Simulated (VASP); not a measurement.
Wanted: the native input for a VASP 6.6.1 run.

| Item | Value |
| --- | --- |
| Task | single point |
| Functional | HSE06 |
| Potentials or basis | VASP PAW PBE potentials, release 64 (Sn_d, S) |
| Cutoff | 400 eV |
| k mesh | 1 × 1 × 1 |
| Occupations | fermi-dirac, width 0.05 eV |
| Spin | no spin polarisation |
| Dipole correction | no |
| Grid for exact exchange (PRECFOCK) | Fast |
| Further INCAR settings | LREAL = Auto; ALGO = Normal; EDIFF = 1e-06; NBANDS = 234 |
| Share of exact exchange | 0.25 |
| Screening parameter | 0.2079 1/Å |

Sn16S31, a slab with vacuum:

```xyz
47
Lattice="14.5821 0.0000 0.0000 -7.2911 12.6285 0.0000 0.0000 0.0000 18.0000" Properties=species:S:1:pos:R:3 pbc="T T T"
Sn    7.2618   12.5961    8.9757
Sn   12.7461    3.1681    9.0344
Sn   -3.5990    6.2911    9.1307
Sn   -5.4421    9.4534    9.0232
Sn   -3.6342   12.5917    8.9586
Sn    1.7451    2.9621    8.6434
Sn    0.1469    6.2280    9.4558
Sn   -1.7819    9.4390    9.1320
Sn    7.2820    0.0071    9.0107
Sn    5.4368    3.1729    8.9009
Sn    3.7733    6.4753    8.6453
Sn    1.8042    9.4739    9.0375
Sn   10.9169    0.0088    9.0038
Sn    9.1014    3.1577    9.0089
Sn    7.3260    6.3191    8.9575
Sn    5.4795    9.5090    8.9762
S     0.0904    2.1109   10.4034
S    -1.9982    5.1130   10.6742
S    -3.6642    8.4266   10.5680
S    -5.4776   11.5962   10.4437
S     3.5128    2.2240   10.3058
S     0.0386    8.6415   10.6766
S    -1.8562   11.6468   10.4980
S     7.2239    2.1413   10.4456
S     5.2971    5.3131   10.3067
S     3.6837    8.3342   10.4053
S     1.8251   11.5966   10.4835
S    10.9188    2.0894   10.4819
S     9.0339    5.2518   10.4966
S     7.2671    8.4124   10.4436
S     5.4835   11.5650   10.4814
S     1.8254    0.8714    7.3592
S    -0.0576    4.1479    7.4947
S    -1.6232    7.2494    7.8311
S    -3.5826   10.4383    7.5709
S     5.4606    1.0463    7.4863
S     3.5522    4.2616    7.4082
S     1.8441    7.4428    7.4980
S    -0.0309   10.5209    7.5782
S     9.0730    1.0730    7.5298
S     7.2893    4.2153    7.4852
S     5.6229    7.4505    7.3595
S     3.6311   10.5267    7.5437
S    12.7473    1.0584    7.5428
S    10.9214    4.2343    7.5761
S     9.2175    7.3512    7.5702
S     7.3085   10.5109    7.5138
```

One way to write it, as run:

POSCAR

```
Sn16S31
1.0
   14.5821030000      0.0000000000      0.0000000000
   -7.2910510000     12.6284710000      0.0000000000
    0.0000000000      0.0000000000     18.0000000000
Sn S
16 31
Direct
    0.9967160000      0.9974390000      0.4986510000
    0.9995280000      0.2508670000      0.5019130000
    0.0022730000      0.4981650000      0.5072630000
    0.0010870000      0.7485810000      0.5012910000
    0.2493190000      0.9970870000      0.4976990000
    0.2369550000      0.2345570000      0.4801880000
    0.2566620000      0.4931700000      0.5253240000
    0.2515200000      0.7474360000      0.5073320000
    0.4996630000      0.0005650000      0.5005950000
    0.4984640000      0.2512510000      0.4944940000
    0.5151390000      0.5127520000      0.4802950000
    0.4988300000      0.7502050000      0.5020860000
    0.7489990000      0.0006930000      0.5002120000
    0.7491690000      0.2500470000      0.5004950000
    0.7525880000      0.5003820000      0.4976390000
    0.7522580000      0.7529840000      0.4986800000
    0.0897760000      0.1671510000      0.5779690000
    0.0654060000      0.4048790000      0.5930110000
    0.0823580000      0.6672730000      0.5871130000
    0.0834910000      0.9182580000      0.5802040000
    0.3289540000      0.1761110000      0.5725470000
    0.3447880000      0.6842850000      0.5931430000
    0.3338380000      0.9222680000      0.5832230000
    0.5801780000      0.1695620000      0.5803090000
    0.5736210000      0.4207250000      0.5725920000
    0.5825960000      0.6599560000      0.5780710000
    0.5843100000      0.9182940000      0.5824190000
    0.8315050000      0.1654480000      0.5823300000
    0.8274580000      0.4158700000      0.5831460000
    0.8314290000      0.6661450000      0.5801990000
    0.8339370000      0.9157840000      0.5823010000
    0.1596870000      0.0690060000      0.4088450000
    0.1602810000      0.3284570000      0.4163730000
    0.1757140000      0.5740510000      0.4350590000
    0.1676010000      0.8265690000      0.4206050000
    0.4159000000      0.0828530000      0.4159060000
    0.4123290000      0.3374560000      0.4115660000
    0.4211460000      0.5893630000      0.4165570000
    0.4144360000      0.8331130000      0.4210090000
    0.6646830000      0.0849670000      0.4183230000
    0.6667740000      0.3337950000      0.4158420000
    0.6805880000      0.5899770000      0.4088600000
    0.6657940000      0.8335700000      0.4190970000
    0.9160810000      0.0838110000      0.4190470000
    0.9166070000      0.3352960000      0.4208940000
    0.9231630000      0.5821100000      0.4205690000
    0.9173510000      0.8323150000      0.4174360000
```

INCAR.step1

```
PREC = Accurate ; ENCUT = 400
EDIFF = 1E-5 ; ISMEAR = -1
SIGMA = 0.05 ; LREAL = Auto
LASPH = True ; NELM = 120
ALGO = Normal ; ISIF = 2
LWAVE = True ; LCHARG = False
NBANDS = 234 ; GGA = PE
GGA_COMPAT = False ; NELMDL = -8
LUSENCCL = False
```

INCAR.step2

```
PREC = Accurate ; ENCUT = 400
EDIFF = 1E-6 ; ISMEAR = -1
SIGMA = 0.05 ; LREAL = Auto
LASPH = True ; NELM = 120
ALGO = Normal ; ISIF = 2
LWAVE = False ; LCHARG = False
GGA = PE ; LHFCALC = True
HFSCREEN = 0.2079 ; PRECFOCK = Fast
NBANDS = 234 ; ISTART = 1
GGA_COMPAT = False ; LUSENCCL = False
```

KPOINTS

```
Automatic mesh
0
Gamma
  1 1 1
```

Potentials or basis: VASP PAW PBE potentials, release 64 (Sn_d, S).

Run with:

```sh
$ cat potpaw_PBE.64/Sn_d/POTCAR potpaw_PBE.64/S/POTCAR > POTCAR
$ cp INCAR.step1 INCAR
$ mpirun -np 1 vasp_gam > vasp.out
$ cp INCAR.step2 INCAR
$ mpirun -np 1 vasp_gam > vasp.out
```

It gave:

* Largest force: 0.255 eV/Å
* Band gap on the k mesh: 1.45 eV

Caveat: the k points lie up to 0.50 Å⁻¹ apart; there is no dipole correction, which matters where the two faces differ; the PAW data sets were made with another functional, which shifts forces and pressure a little; spin-orbit coupling is left out, which moves the levels of the heavy elements.

Wall time 39 min on 1 × NVIDIA H100 80GB with 1 thread of AMD EPYC 7R13 Processor (Zen 3), on a shared host, peak memory 2.2 GiB.
